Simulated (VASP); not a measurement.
# GaSb in VASP: notebook

The runs below take GaSb through single point, with LDA.

Program: VASP 6.6.1. These are calculated values, not measurements. Logs are shortened: lines on timing, memory, paths and dates and some standing lists are left out, and cuts for length are marked.

**1. The cell of the first run**

Symmetry: F-43m, No. 216, cubic system. The conventional cell has a = 6.118 Å, b = 6.118 Å, c = 6.118 Å, α = 90.00°, β = 90.00°, γ = 90.00°. Ga (site symmetry -43m) has 4 Sb at 2.65 Å within 3.5 Å. Within 3.5 Å of Sb (site symmetry -43m) lie 4 Ga at 2.65 Å.

**2. Single point, LDA**

File INCAR:

```
SYSTEM = GaSb
PREC = Accurate ; ENCUT = 500
EDIFF = 1E-6 ; ISMEAR = -1
SIGMA = 0.1 ; LREAL = .False.
LASPH = .True. ; NELM = 120
ALGO = Normal ; ISIF = 2
LWAVE = .False. ; LCHARG = .False.
NBANDS = 16 ; GGA_COMPAT = .False.
```

File KPOINTS:

```
Automatic mesh
0
Gamma
  4 4 4
  0 0 0
```

File POSCAR:

```
GaSb
1.0
    0.0000000000      3.0590000000      3.0590000000
    3.0590000000      0.0000000000      3.0590000000
    3.0590000000      3.0590000000      0.0000000000
Ga Sb
1 1
Direct
    0.0000000000      0.0000000000      0.0000000000
    0.2500000000      0.2500000000      0.2500000000
```

Potentials or basis: VASP PAW LDA potentials, release 64 (Ga_d, Sb).

Command:

```bash
> cat potpaw_LDA.64/Ga_d/POTCAR potpaw_LDA.64/Sb/POTCAR > POTCAR
> mpirun -np 1 vasp_std > vasp.out
```

OUTCAR:

```text
SYSTEM = GaSb
   PREC = Accurate
   ENCUT = 500
   EDIFF = 1E-6
   ISMEAR = -1
   LREAL = .False.
   LASPH = .True.
   NELM = 120
   ISIF = 2

 ion  position               nearest neighbor table
   1  0.000  0.000  0.000-   2 2.65   2 2.65   2 2.65   2 2.65
   2  0.250  0.250  0.250-   1 2.65   1 2.65   1 2.65   1 2.65

  LATTYP: Found a face centered cubic cell.
 ALAT       =     6.1180000000

  Lattice vectors:

 A1 = (   0.0000000000,   3.0590000000,   3.0590000000)
 A2 = (   3.0590000000,   0.0000000000,   3.0590000000)
 A3 = (   3.0590000000,   3.0590000000,   0.0000000000)

Analysis of symmetry for initial positions (statically):
=====================================================================
 Subroutine PRICEL returns:
 Original cell was already a primitive cell.

 Routine SETGRP: Setting up the symmetry group for a
 face centered cubic supercell.

 Subroutine GETGRP returns: Found 24 space group operations
 (whereof 24 operations were pure point group operations)
 out of a pool of 48 trial point group operations.

The static configuration has the point symmetry T_d .

Analysis of symmetry for dynamics (positions and initial velocities):
=====================================================================
 Subroutine PRICEL returns:
 Original cell was already a primitive cell.

 Routine SETGRP: Setting up the symmetry group for a
 face centered cubic supercell.

 Subroutine GETGRP returns: Found 24 space group operations
 (whereof 24 operations were pure point group operations)
 out of a pool of 48 trial point group operations.

The dynamic configuration has the point symmetry T_d .

 Subroutine INISYM returns: Found 24 space group operations
 (whereof 24 operations are pure point group operations),
 and found     1 'primitive' translations

----------------------------------------------------------------------------------------

                                     Primitive cell

  volume of cell :      57.2491

  direct lattice vectors                    reciprocal lattice vectors
     0.000000000  3.059000000  3.059000000    -0.163452109  0.163452109  0.163452109
     3.059000000  0.000000000  3.059000000     0.163452109 -0.163452109  0.163452109
     3.059000000  3.059000000  0.000000000     0.163452109  0.163452109 -0.163452109

  length of vectors
     4.326079287  4.326079287  4.326079287     0.283107357  0.283107357  0.283107357

  position of ions in fractional coordinates (direct lattice)
     0.000000000  0.000000000  0.000000000
     0.250000000  0.250000000  0.250000000

  ion indices of the primitive-cell ions
   primitive index   ion index
                 1           1
                 2           2

----------------------------------------------------------------------------------------

 KPOINTS: Automatic mesh

Automatic generation of k-mesh.
 Grid dimensions read from file:
 generate k-points for:    4    4    4

 Generating k-lattice:

  Cartesian coordinates                     Fractional coordinates (reciprocal lattice)
    -0.040863027  0.040863027  0.040863027     0.250000000  0.000000000  0.000000000
     0.040863027 -0.040863027  0.040863027     0.000000000  0.250000000  0.000000000
     0.040863027  0.040863027 -0.040863027     0.000000000  0.000000000  0.250000000

  Length of vectors
     0.070776839  0.070776839  0.070776839

  Shift w.r.t. Gamma in fractional coordinates (k-lattice)
     0.000000000  0.000000000  0.000000000

 Subroutine IBZKPT returns following result:
 ===========================================

 Found      8 irreducible k-points:

 Following reciprocal coordinates:
            Coordinates               Weight
  0.000000  0.000000  0.000000      1.000000
  0.250000  0.000000  0.000000      8.000000
  0.500000  0.000000  0.000000      4.000000
  0.250000  0.250000  0.000000      6.000000
  0.500000  0.250000  0.000000     24.000000
 -0.250000  0.250000  0.000000     12.000000
  0.500000  0.500000  0.000000      3.000000
 -0.250000  0.500000  0.250000      6.000000
   k-points           NKPTS =      8   k-points in BZ     NKDIM =      8   number of bands    NBANDS=     16
   number of dos      NEDOS =    301   number of ions     NIONS =      2
   total plane-waves  NPLWV =  32768
   dimension x,y,z NGX =    32 NGY =   32 NGZ =   32
   dimension x,y,z NGXF=    64 NGYF=   64 NGZF=   64
   ions per type =               1   1
   NGX,Y,Z   is equivalent  to a cutoff of  12.30, 12.30, 12.30 a.u.
   NGXF,Y,Z  is equivalent  to a cutoff of  24.59, 24.59, 24.59 a.u.
 SYSTEM =  GaSb
   PREC   = accura    normal or accurate (medium, high low for compatibility)
   ISTART =      0    job   : 0-new  1-cont  2-samecut
   ICHARG =      2    charge: 1-file 2-atom 10-const
   ISPIN  =      1    spin polarized calculation?
   LNONCOLLINEAR =      F non collinear calculations
   LSORBIT =      F    spin-orbit coupling
   LASPH  =      T    aspherical Exc in radial PAW
   ENCUT  =  500.0 eV  36.75 Ry    6.06 a.u.   7.89  7.89  7.89*2*pi/ulx,y,z
   NELM   =    120;   NELMIN=  2; NELMDL= -5     # of ELM steps
   EDIFF  = 0.1E-05   stopping-criterion for ELM
   LREAL  =      F    real-space projection
   EDIFFG = 0.1E-04   stopping-criterion for IOM
   NSW    =      0    number of steps for IOM
   IBRION =     -1    ionic relax: 0-MD 1-quasi-New 2-CG
   NFREE  =      0    steps in history (QN), initial steepest desc. (CG)
   ISIF   =      2    stress and relaxation
   ISYM   =      2    0-nonsym 1-usesym 2-fastsym
   POTIM  = 0.5000    time-step for ionic-motion
   TEBEG  =    0.0;   TEEND  =   0.0 temperature during run
   PSTRESS=    0.0 pullay stress
   NELECT =      18.0000    total number of electrons
   NUPDOWN=      -1.0000    fix difference up-down
   EMIN   =  10.00;   EMAX   =-10.00  energy-range for DOS
   EFERMI =   0.00;   METHOD = LEGACY
   ISMEAR =    -1;   SIGMA  =   0.10  broadening in eV -4-tet -1-fermi 0-gaus
   EFERMI_NEDOS =   21; number of points for ismear=-14 and -15
   IALGO  =     38    algorithm
   IMIX   =      4    mixing-type and parameters
     AMIX     =   0.40;   BMIX     =  1.00
     AMIX_MAG =   1.60;   BMIX_MAG =  1.00
  volume/ion in A,a.u.               =      28.62       193.17
  Fermi-wavevector in a.u.,A,eV,Ry     =   1.113208  2.103657 16.860766  1.239231
  Thomas-Fermi vector in A             =   2.249790
   LORBIT       =      0    0 simple, 1 ext, 2 COOP (PROOUT), +10 PAW based schemes
   GGA     = CA    functional components
   LHFCALC =     F    Hartree Fock is set to
   AEXX    =    0.0000 exact exchange contribution
   IVDW    =     0    specifies the selected vdW correction
   LEPSILON=     F    determine dielectric tensor
   LRPA    =     F    only Hartree local field effects (RPA)
 non-spin polarized calculation
  energy-cutoff  :      500.00
  volume of cell :       57.25
 maximum number of plane-waves:      1475
   NGX = 15   NGY = 15   NGZ = 15

 number of electron      17.9999986 magnetization

 Free energy of the ion-electron system (eV)
  ---------------------------------------------------
  ext. energy  EPLUGINS =         0.00000000
  ---------------------------------------------------
  free energy    TOTEN  =        -8.46768815 eV

  energy without entropy =       -8.45589880  energy(sigma->0) =       -8.46179347

 E-fermi :   4.7594     XC(G=0):  -9.3821

 val. band max:        4.7174473199   @ k =   0.0000   0.0000   0.0000
 cond. band min:       4.9985452297   @ k =   0.5000   0.0000   0.0000
 fundamental gap:      0.2810979097
 Fermi energy:         4.7594164498

 k-point     1 :       0.0000    0.0000    0.0000
  band No.  band energies     occupation
      1     -10.4479      2.00000
      2     -10.4479      2.00000
      3     -10.4479      2.00000
      4     -10.3994      2.00000
      5     -10.3994      2.00000
      6      -6.8032      2.00000
[... 8 lines left out ...]
     15      13.2590      0.00000
     16      13.2590      0.00000

 k-point     2 :       0.2500    0.0000    0.0000
  band No.  band energies     occupation
      1     -10.4615      2.00000
      2     -10.4421      2.00000
      3     -10.4421      2.00000
      4     -10.3998      2.00000
      5     -10.3998      2.00000
      6      -6.1877      2.00000
[... 8 lines left out ...]
     15      12.2292      0.00000
     16      12.2292      0.00000

 k-point     3 :       0.5000    0.0000    0.0000
  band No.  band energies     occupation
      1     -10.4748      2.00000
      2     -10.4374      2.00000
      3     -10.4374      2.00000
      4     -10.3992      2.00000
      5     -10.3992      2.00000
      6      -5.1771      2.00000
[... 8 lines left out ...]
     15      14.5049      0.00000
     16      14.5049      0.00000

 k-point     4 :       0.2500    0.2500    0.0000
  band No.  band energies     occupation
      1     -10.4713      2.00000
      2     -10.4360      2.00000
      3     -10.4360      2.00000
      4     -10.4047      2.00000
      5     -10.3974      2.00000
      6      -5.9683      2.00000
[... 8 lines left out ...]
     15      13.6180      0.00000
     16      14.0439      0.00000

 k-point     5 :       0.5000    0.2500    0.0000
  band No.  band energies     occupation
      1     -10.4819      2.00000
      2     -10.4320      2.00000
      3     -10.4301      2.00000
      4     -10.4051      2.00000
      5     -10.3978      2.00000
      6      -4.8754      2.00000
[... 8 lines left out ...]
     15      14.6702      0.00000
     16      14.9995      0.00000

 k-point     6 :      -0.2500    0.2500    0.0000
  band No.  band energies     occupation
      1     -10.4749      2.00000
      2     -10.4354      2.00000
      3     -10.4353      2.00000
      4     -10.4011      2.00000
      5     -10.4004      2.00000
      6      -5.2978      2.00000
[... 8 lines left out ...]
     15      13.1557      0.00000
     16      15.1471      0.00000

 k-point     7 :       0.5000    0.5000    0.0000
  band No.  band energies     occupation
      1     -10.4919      2.00000
      2     -10.4236      2.00000
      3     -10.4236      2.00000
      4     -10.4113      2.00000
      5     -10.3955      2.00000
      6      -4.3465      2.00000
[... 8 lines left out ...]
     15      15.3632      0.00000
     16      15.8448      0.00000

 k-point     8 :      -0.2500    0.5000    0.2500
  band No.  band energies     occupation
      1     -10.4852      2.00000
      2     -10.4316      2.00000
      3     -10.4254      2.00000
      4     -10.4054      2.00000
      5     -10.3991      2.00000
      6      -4.3016      2.00000
[... 8 lines left out ...]
     15      14.5623      0.00000
     16      15.9287      0.00000

------------------------ aborting loop because EDIFF is reached ----------------------------------------

  FORCE on cell =-STRESS in cart. coord.  units (eV):
  Direction    XX          YY          ZZ          XY          YZ          ZX
  --------------------------------------------------------------------------------------
  -------------------------------------------------------------------------------------
  Total       -0.3111569     -0.3111569     -0.3111569      0.0000000     -0.0000000     -0.0000000
  in kB       -8.7080633     -8.7080633     -8.7080633      0.0000000     -0.0000000     -0.0000000
  external PRESSURE =      -8.7080633 kB  Pullay stress =       0.0000000 kB

 VOLUME and BASIS-vectors are now :
 -----------------------------------------------------------------------------
  energy-cutoff  :      500.00
  volume of cell :       57.25
      direct lattice vectors                 reciprocal lattice vectors
     0.000000000  3.059000000  3.059000000    -0.163452109  0.163452109  0.163452109
     3.059000000  0.000000000  3.059000000     0.163452109 -0.163452109  0.163452109
     3.059000000  3.059000000  0.000000000     0.163452109  0.163452109 -0.163452109

 POSITION                                       TOTAL-FORCE (eV/Angst)
 -----------------------------------------------------------------------------------
      0.00000      0.00000      0.00000         0.000000      0.000000      0.000000
      1.52950      1.52950      1.52950        -0.000000      0.000000     -0.000000
 -----------------------------------------------------------------------------------
    total drift:                                0.000000      0.000000      0.000000

  FREE ENERGIE OF THE ION-ELECTRON SYSTEM (eV)
  ---------------------------------------------------
  free  energy   TOTEN  =        -8.4676881472 eV

  energy  without entropy=       -8.4558987978  energy(sigma->0) =       -8.46179347
```

Run time: 18 s. Hardware: 1 thread of Intel Xeon 8259CL, shared host; peak memory 0.15 GiB.

Results:

* Free energy: -8.4677 eV
* Pressure: -0.9 GPa
* Band gap on the k mesh: zero (filled and empty bands touch)

Levels at points of the mesh, in eV from the Fermi level:
```
           k point  band 6  band 7  band 8  band 9  band 10  band 11  band 12  band 13
(0.00, 0.00, 0.00)  -11.56   -0.17   -0.04   -0.04    -0.04     2.69     2.69     2.69
(0.50, 0.00, 0.00)   -9.94   -6.46   -1.20   -1.20     0.24     3.65     3.65     6.24
(0.50, 0.50, 0.00)   -9.11   -6.91   -2.63   -2.63     0.77     1.09     8.52     8.52
```

Caveat: the k points lie up to 0.44 Å⁻¹ apart; spin-orbit coupling is left out, which moves the levels of the heavy elements.

**3. Single point, LDA**

File INCAR:

```
SYSTEM = GaSb
ALGO = Normal ; EDIFF = 1E-6
ENCUT = 500 ; GGA = CA
GGA_COMPAT = .FALSE. ; ISIF = 2
ISMEAR = -1 ; LASPH = .TRUE.
LCHARG = .FALSE. ; LREAL = .FALSE.
LWAVE = .FALSE. ; NBANDS = 16
NELM = 120 ; PREC = Accurate
SIGMA = 0.1
```

File KPOINTS:

```
k-points
0
G
  4 4 4
  0 0 0
```

POSCAR, as its differences from that of step 2:

```diff
@@ -8,3 +8,3 @@
 Direct
-    0.0000000000      0.0000000000      0.0000000000
+    0.0000000000      0.0000000000      0.0150000000
     0.2500000000      0.2500000000      0.2500000000
```

Potentials or basis: VASP PAW LDA potentials, release 64 (Ga_d, Sb).

Command:

```bash
> cat potpaw_LDA.64/Ga_d/POTCAR potpaw_LDA.64/Sb/POTCAR > POTCAR
> mpirun -np 1 vasp_std > vasp.out
```

OUTCAR:

```text
SYSTEM = GaSb
   EDIFF = 1E-6
   ENCUT = 500
   GGA = CA
   ISIF = 2
   ISMEAR = -1
   LASPH = .TRUE.
   LREAL = .FALSE.
   NELM = 120
   PREC = Accurate

 ion  position               nearest neighbor table
   1  0.000  0.000  0.015-   2 2.60   2 2.65   2 2.65   2 2.70
   2  0.250  0.250  0.250-   1 2.60   1 2.65   1 2.65   1 2.70

  LATTYP: Found a face centered cubic cell.
 ALAT       =     6.1180000000

  Lattice vectors:

 A1 = (   0.0000000000,   3.0590000000,   3.0590000000)
 A2 = (   3.0590000000,   0.0000000000,   3.0590000000)
 A3 = (   3.0590000000,   3.0590000000,   0.0000000000)

Analysis of symmetry for initial positions (statically):
=====================================================================
 Subroutine PRICEL returns:
 Original cell was already a primitive cell.

 Routine SETGRP: Setting up the symmetry group for a
 face centered cubic supercell.

 Subroutine GETGRP returns: Found  2 space group operations
 (whereof  2 operations were pure point group operations)
 out of a pool of 48 trial point group operations.

The static configuration has the point symmetry C_1h.

[... 156 lines left out ...]
  energy without entropy =       -8.44291096  energy(sigma->0) =       -8.44821133

 E-fermi :   4.7617     XC(G=0):  -9.3824

 val. band max:        4.7209756633   @ k =   0.0000   0.0000   0.0000
 cond. band min:       4.8832989779   @ k =   0.0000   0.0000   0.5000
 fundamental gap:      0.1623233146
 Fermi energy:         4.7617442545

 k-point     1 :       0.0000    0.0000    0.0000
  band No.  band energies     occupation
      1     -10.4574      2.00000
      2     -10.4519      2.00000
      3     -10.4491      2.00000
      4     -10.4037      2.00000
      5     -10.4036      2.00000
      6      -6.8060      2.00000
[... 433 lines left out ...]
      3     -10.4290      2.00000
      4     -10.4097      2.00000
      5     -10.4033      2.00000
      6      -4.3116      2.00000
[... 8 lines left out ...]
     15      14.6318      0.00000
     16      15.8993      0.00000

------------------------ aborting loop because EDIFF is reached ----------------------------------------

  FORCE on cell =-STRESS in cart. coord.  units (eV):
  Direction    XX          YY          ZZ          XY          YZ          ZX
  --------------------------------------------------------------------------------------
  -------------------------------------------------------------------------------------
  Total       -0.2787132     -0.2787132     -0.2659463      0.0326657      0.3259528      0.3259527
  in kB       -7.8000914     -7.8000914     -7.4427969      0.9141844      9.1221416      9.1221400
  external PRESSURE =      -7.6809932 kB  Pullay stress =       0.0000000 kB

 VOLUME and BASIS-vectors are now :
 -----------------------------------------------------------------------------
  energy-cutoff  :      500.00
  volume of cell :       57.25
      direct lattice vectors                 reciprocal lattice vectors
     0.000000000  3.059000000  3.059000000    -0.163452109  0.163452109  0.163452109
     3.059000000  0.000000000  3.059000000     0.163452109 -0.163452109  0.163452109
     3.059000000  3.059000000  0.000000000     0.163452109  0.163452109 -0.163452109

 POSITION                                       TOTAL-FORCE (eV/Angst)
 -----------------------------------------------------------------------------------
      0.04589      0.04589      0.00000        -0.314749     -0.314749     -0.050099
      1.52950      1.52950      1.52950         0.314749      0.314749      0.050099
 -----------------------------------------------------------------------------------
    total drift:                               -0.000142     -0.000142     -0.000004

  FREE ENERGIE OF THE ION-ELECTRON SYSTEM (eV)
  ---------------------------------------------------
  free  energy   TOTEN  =        -8.4535117074 eV

  energy  without entropy=       -8.4429109618  energy(sigma->0) =       -8.44821133
```

stdout:

```text
POSCAR found type information on POSCAR GaSb
 POSCAR found :  2 types and       2 ions
 scaLAPACK will be used
 LDA part: xc-table for (Slater(with rela. corr.)+CA(PZ))
 , standard interpolation
 POSCAR, INCAR and KPOINTS ok, starting setup
 FFT: planning ... GRIDC
 FFT: planning ... GRID_SOFT
 FFT: planning ... GRID
 WAVECAR not read
 entering main loop
```

It took 31 s on 1 thread of Intel Xeon 8259CL, shared host; peak memory 0.17 GiB.

What came out:

```
Free energy            : -8.4535 eV
Pressure               : -0.8 GPa
Largest force          : 0.448 eV/Å
Band gap on the k mesh : 0.16 eV, indirect (least direct gap 0.18 eV)
```

Forces on the atoms (eV/Å):
```
Ga  -0.315 -0.315 -0.050
Sb   0.315  0.315  0.050
```

Stress tensor (GPa, compression positive):
```
-0.78  0.09  0.91
 0.09 -0.78  0.91
 0.91  0.91 -0.74
```

Caveat: the k points lie up to 0.44 Å⁻¹ apart; spin-orbit coupling is left out, which moves the levels of the heavy elements.
